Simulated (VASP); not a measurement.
# Na2CuTe2 (P1) in VASP: single point with PBE

Aim: the single point of Na2CuTe2 with PBE.

All numbers are computed with VASP 6.6.1; they aren't measurements. Logs are shortened: lines on timing, memory, paths and dates and some standing lists are left out, and cuts for length are marked.

### 1 The cell of the first run

The typed cell holds 5 atoms: a = 4.426 Å, b = 4.582 Å, c = 6.992 Å, α = 87.81°, β = 89.49°, γ = 89.54°.

### 2 Single point, PBE

Contents of INCAR:

```
PREC     = Accurate       # precision mode
ENCUT    = 520            # plane-wave cutoff, eV
EDIFF    = 1E-6           # SCF threshold, eV
ISMEAR   = -1             # smearing method
SIGMA    = 0.1            # smearing width, eV
LREAL    = False          # projectors in reciprocal space
LASPH    = True           # aspherical terms in the spheres
NELM     = 120            # most SCF steps
ALGO     = Normal         # electronic algorithm
ISIF     = 2              # what is computed and relaxed
LWAVE    = False          # write WAVECAR
LCHARG   = False          # write CHGCAR
GGA      = PE             # functional
NBANDS   = 26             # bands
GGA_COMPAT= False
```

Contents of KPOINTS:

```
Automatic mesh
0
Gamma
  4 4 3
  0.5 0.5 0
```

Contents of POSCAR:

```
Na2CuTe2
1.0
    4.4264190000      0.0179610000      0.0191840000
    0.0179610000      4.5810900000      0.0849100000
    0.0311420000      0.1378340000      6.9903280000
Cu Na Te
1 2 2
Direct
    0.2459080000      0.7715920000      0.5052800000
    0.2500330000      0.2764960000      0.1641320000
    0.8176410000      0.7547190000      0.8173380000
    0.2570890000      0.2469890000      0.7011240000
    0.7775830000      0.7639640000      0.2627770000
```

Potentials or basis: VASP PAW PBE potentials, release 64 (Cu, Na_pv, Te).

Launch:

```sh
cat potpaw_PBE.64/Cu/POTCAR potpaw_PBE.64/Na_pv/POTCAR potpaw_PBE.64/Te/POTCAR > POTCAR
mpirun -np 1 vasp_std > vasp.out
```

OUTCAR:

```text
PREC = Accurate
   ENCUT = 520
   EDIFF = 1E-6
   ISMEAR = -1
   LREAL = False
   LASPH = True
   NELM = 120
   ISIF = 2
   GGA = PE

 ion  position               nearest neighbor table
   1  0.246  0.772  0.505-   4 2.62   5 2.69   4 2.72   5 2.89
   2  0.250  0.276  0.164-   5 3.14   5 3.21
   3  0.818  0.755  0.817-   4 3.07   5 3.12   4 3.15
   4  0.257  0.247  0.701-   1 2.62   1 2.72   3 3.07   3 3.15
   5  0.778  0.764  0.263-   1 2.69   1 2.89   3 3.12   2 3.14   2 3.21

  LATTYP: Found a triclinic cell.
 ALAT       =     6.3964536460
 B/A-ratio  =     0.6920236206
 C/A-ratio  =     1.7684580335
 COS(alpha) =     0.0010464936
 COS(beta)  =     0.5640833900
 COS(gamma) =     0.6977950926

  Lattice vectors:

 A1 = (   4.4443800000,   4.5990510000,   0.1040940000)
 A2 = (   4.4264190000,   0.0179610000,   0.0191840000)
 A3 = (   0.0047800000,   9.0243460000,  -6.8205080000)

Analysis of symmetry for initial positions (statically):
=====================================================================
 Subroutine PRICEL returns:
 Original cell was already a primitive cell.

 Routine SETGRP: Setting up the symmetry group for a
 triclinic supercell.

 Subroutine GETGRP returns: Found  1 space group operations
 (whereof  1 operations were pure point group operations)
 out of a pool of  2 trial point group operations.

The static configuration has the point symmetry C_1 .

Analysis of symmetry for dynamics (positions and initial velocities):
=====================================================================
 Subroutine PRICEL returns:
 Original cell was already a primitive cell.

 Routine SETGRP: Setting up the symmetry group for a
 triclinic supercell.

 Subroutine GETGRP returns: Found  1 space group operations
 (whereof  1 operations were pure point group operations)
 out of a pool of  2 trial point group operations.

The dynamic configuration has the point symmetry C_1 .

 Subroutine INISYM returns: Found  1 space group operations
 (whereof  1 operations are pure point group operations),
 and found     1 'primitive' translations

----------------------------------------------------------------------------------------

                                     Primitive cell

[... 91 lines left out ...]
   LSORBIT =      F    spin-orbit coupling
   LASPH  =      T    aspherical Exc in radial PAW
   ENCUT  =  520.0 eV  38.22 Ry    6.18 a.u.   8.23  8.52 13.00*2*pi/ulx,y,z
   NELM   =    120;   NELMIN=  2; NELMDL= -5     # of ELM steps
   EDIFF  = 0.1E-05   stopping-criterion for ELM
   LREAL  =      F    real-space projection
   EDIFFG = 0.1E-04   stopping-criterion for IOM
   NSW    =      0    number of steps for IOM
   IBRION =     -1    ionic relax: 0-MD 1-quasi-New 2-CG
   NFREE  =      0    steps in history (QN), initial steepest desc. (CG)
   ISIF   =      2    stress and relaxation
   ISYM   =      2    0-nonsym 1-usesym 2-fastsym
   POTIM  = 0.5000    time-step for ionic-motion
   TEBEG  =    0.0;   TEEND  =   0.0 temperature during run
   PSTRESS=    0.0 pullay stress
   NELECT =      37.0000    total number of electrons
   NUPDOWN=      -1.0000    fix difference up-down
   EMIN   =  10.00;   EMAX   =-10.00  energy-range for DOS
   EFERMI =   0.00;   METHOD = LEGACY
   ISMEAR =    -1;   SIGMA  =   0.10  broadening in eV -4-tet -1-fermi 0-gaus
   EFERMI_NEDOS =   21; number of points for ismear=-14 and -15
   IALGO  =     38    algorithm
   IMIX   =      4    mixing-type and parameters
     AMIX     =   0.40;   BMIX     =  1.00
     AMIX_MAG =   1.60;   BMIX_MAG =  1.00
  volume/ion in A,a.u.               =      28.34       191.24
  Fermi-wavevector in a.u.,A,eV,Ry     =   1.046390  1.977391 14.897462  1.094933
  Thomas-Fermi vector in A             =   2.181226
   LORBIT       =      0    0 simple, 1 ext, 2 COOP (PROOUT), +10 PAW based schemes
   GGA     = PE    functional components
   LHFCALC =     F    Hartree Fock is set to
   AEXX    =    0.0000 exact exchange contribution
   IVDW    =     0    specifies the selected vdW correction
   LEPSILON=     F    determine dielectric tensor
   LRPA    =     F    only Hartree local field effects (RPA)
 non-spin polarized calculation
  energy-cutoff  :      520.00
  volume of cell :      141.69
 maximum number of plane-waves:      3839
 NGX is ok and might be reduce to    36
   NGX = 17   NGY = 17   NGZ = 25

 number of electron      37.0000011 magnetization

 Free energy of the ion-electron system (eV)
  ---------------------------------------------------
  ext. energy  EPLUGINS =         0.00000000
  ---------------------------------------------------
  free energy    TOTEN  =       -15.13375091 eV

  energy without entropy =      -15.00290158  energy(sigma->0) =      -15.06832625

 E-fermi :   2.6253     XC(G=0):  -8.3883

 val. band max:        2.5958350480   @ k =  -0.1250   0.3750   0.0000
 cond. band min:       2.6863755741   @ k =   0.1250   0.1250   0.0000
 fundamental gap:      0.0905405261
 Fermi energy:         2.6252577640

 k-point     1 :       0.1250    0.1250    0.0000
  band No.  band energies     occupation
      1     -20.8995      2.00000
      2     -20.8860      2.00000
      3     -20.8784      2.00000
      4     -20.8268      2.00000
      5     -20.8179      2.00000
      6     -20.8095      2.00000
[... 685 lines left out ...]
     25       8.7515      0.00000
     26       9.1970      0.00000

------------------------ aborting loop because EDIFF is reached ----------------------------------------

  FORCE on cell =-STRESS in cart. coord.  units (eV):
  Direction    XX          YY          ZZ          XY          YZ          ZX
  --------------------------------------------------------------------------------------
  -------------------------------------------------------------------------------------
  Total       -1.0214087     -1.4978043     -1.3634321     -0.0004287     -0.1566927     -0.4470948
  in kB      -11.5495478    -16.9363776    -15.4169676     -0.0048477     -1.7717983     -5.0555114
  external PRESSURE =     -14.6342976 kB  Pullay stress =       0.0000000 kB

 VOLUME and BASIS-vectors are now :
 -----------------------------------------------------------------------------
  energy-cutoff  :      520.00
  volume of cell :      141.69
      direct lattice vectors                 reciprocal lattice vectors
     4.426419000  0.017961000  0.019184000     0.225924062 -0.000867438 -0.000989391
     0.017961000  4.581090000  0.084910000    -0.000867439  0.218371798 -0.004301950
     0.031142000  0.137834000  6.990328000    -0.000609481 -0.002650134  0.143109774

 POSITION                                       TOTAL-FORCE (eV/Angst)
 -----------------------------------------------------------------------------------
      1.11809      3.60879      3.60231         0.251323     -0.177733     -0.438685
      1.11683      1.29377      1.17561         0.146718     -0.076974      0.165040
      3.65823      3.58478      5.79323        -0.449583     -0.039390     -0.035533
      1.16425      1.23274      4.92699         0.289358      0.212650     -0.233901
      3.46381      3.54997      1.91668        -0.237816      0.081448      0.543079
 -----------------------------------------------------------------------------------
    total drift:                                0.000813      0.000188     -0.000388

  FREE ENERGIE OF THE ION-ELECTRON SYSTEM (eV)
  ---------------------------------------------------
  free  energy   TOTEN  =       -15.1337509101 eV

  energy  without entropy=      -15.0029015849  energy(sigma->0) =      -15.06832625
```

stdout:

```text
POSCAR found type information on POSCAR CuNaTe
 POSCAR found :  3 types and       5 ions
 scaLAPACK will be used
 LDA part: xc-table for (Slater+PW92), standard interpolation
 POSCAR, INCAR and KPOINTS ok, starting setup
 FFT: planning ... GRIDC
 FFT: planning ... GRID_SOFT
 FFT: planning ... GRID
 WAVECAR not read
 entering main loop
```

It took 1.9 min on 1 thread of Intel Xeon 8481C, shared host; peak memory 0.3 GiB.

What came out:

- Free energy: -15.1338 eV
- Pressure: -1.5 GPa
- Largest force: 0.598 eV/Å
- Band gap on the k mesh: zero (an odd number of electrons rules out a gap without spin polarisation)

Forces in eV/Å, atoms in the order of the input:
```
Cu   0.251 -0.178 -0.439
Na   0.147 -0.077  0.165
Na  -0.450 -0.039 -0.036
Te   0.289  0.213 -0.234
Te  -0.238  0.081  0.543
```

Caveat: spin-orbit coupling is left out, which moves the levels of the heavy elements.

The gap in the log of VASP goes by the Fermi energy; the results here count the filled bands.